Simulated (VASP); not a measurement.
Here is a VASP 6.6.1 calculation.

Contents of INCAR:

```
SYSTEM = Mn
ALGO     = Normal         ! electronic algorithm
EDIFF    = 1E-7           ! SCF threshold, eV
ENCUT    = 520            ! plane-wave cutoff, eV
GGA      = PS             ! functional
ISIF     = 2              ! what is computed and relaxed
ISMEAR   = -1             ! smearing method
LASPH    = .True.         ! aspherical terms in the spheres
LCHARG   = .False.        ! write CHGCAR
LREAL    = .False.        ! projectors in reciprocal space
LWAVE    = .False.        ! write WAVECAR
NBANDS   = 34             ! bands
NELM     = 100            ! most SCF steps
PREC     = Accurate       ! precision mode
SIGMA    = 0.1            ! smearing width, eV
```

File KPOINTS:

```
k-points
0
Gamma
  16 16 5
  0 0 0
```

File POSCAR:

```
Mn
1.0
    2.4873527153      0.0000000000      0.0000000000
   -1.2436763576      2.1541106397      0.0000000000
    0.0000000000      0.0000000000      8.0218316131
Mn
4
Direct
    1.0000000000      0.0000000000      1.0000000000
    1.0000000000      0.0000000000      0.5000000000
    0.3333333333      0.6666666667      0.2500000000
    0.6666666667      0.3333333333      0.7500000000
```

Potentials or basis: VASP PAW PBE potentials, release 64 (Mn_pv).

Run with:

```bash
$ cat potpaw_PBE.64/Mn_pv/POTCAR > POTCAR
$ mpirun -np 1 vasp_std > vasp.out
```

Task: Estimate the pressure.

Result: -11.1 GPa.

Task: What does it give for the band gap on the k mesh?

Result: Zero (bands 26 and 27 overlap by 2.17 eV).

Stress tensor (GPa, compression positive):
```
-11.09   0.00   0.00
  0.00 -11.09   0.00
  0.00   0.00 -11.24
```

Caveat: the cell stands under tension; the PAW data sets were made with another functional, which shifts forces and pressure a little; the run has no spin polarisation. Spin polarisation is off, so any magnetic state and its effect on volume and gap are missing.

Timing: the PBEsol single point behind this (4 atoms in its input) took 3.4 min on one MPI rank of Intel Xeon 8259CL. The host was shared, so the time is rough.
